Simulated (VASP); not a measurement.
Write the native input for VASP 6.6.1 that does the following.

```yaml
Task: single point
Functional: PBE
Potentials_or_basis: VASP PAW PBE potentials, release 64 (Ga_d, Mn_pv)
Cutoff: 520 eV
k_mesh: 12 × 12 × 12
Occupations: gaussian, width 0.1 eV
Spin: no spin polarisation
Dipole_correction: no
Further_INCAR_settings: ALGO = Fast; EDIFF = 1e-06; NBANDS = 34
```

The structure of MnGa3 lies in POSCAR:

```
MnGa3
1.0
    0.0000000000      3.3515069832      3.3515069832
    3.3515069832      0.0000000000      3.3515069832
    3.3515069832      3.3515069832      0.0000000000
Ga Mn
3 1
Direct
    0.2500000000      0.2500000000      0.2500000000
    0.7500000000      0.7500000000      0.7500000000
    0.5000000000      0.5000000000      0.5000000000
    0.0000000000      0.0000000000      0.0000000000
```

These files were run (other wordings do the same):

INCAR

```
SYSTEM = MnGa3
ALGO = Fast
EDIFF = 1E-6
ENCUT = 520
GGA = PE
ISIF = 2
ISMEAR = 0
LASPH = .TRUE.
LCHARG = .FALSE.
LREAL = .FALSE.
LWAVE = .FALSE.
NBANDS = 34
NELM = 100
PREC = Accurate
SIGMA = 0.1
```

KPOINTS

```
k-points
0
G
  12 12 12
  0 0 0
```

Potentials or basis: VASP PAW PBE potentials, release 64 (Ga_d, Mn_pv).

Run with:

```bash
$ cat potpaw_PBE.64/Ga_d/POTCAR potpaw_PBE.64/Mn_pv/POTCAR > POTCAR
$ mpirun -np 1 vasp_std > vasp.out
```

It gave:

| Property | Result |
| --- | --- |
| Pressure | -11.6 GPa |
| Band gap on the k mesh | zero (bands 26 and 27 overlap by 0.38 eV) |

Caveat: the cell stands under tension; the run has no spin polarisation.

It took 110 s on 1 thread of Intel(R) Xeon(R) 6975P-C (Granite Rapids), on a shared host, peak memory 0.31 GiB.
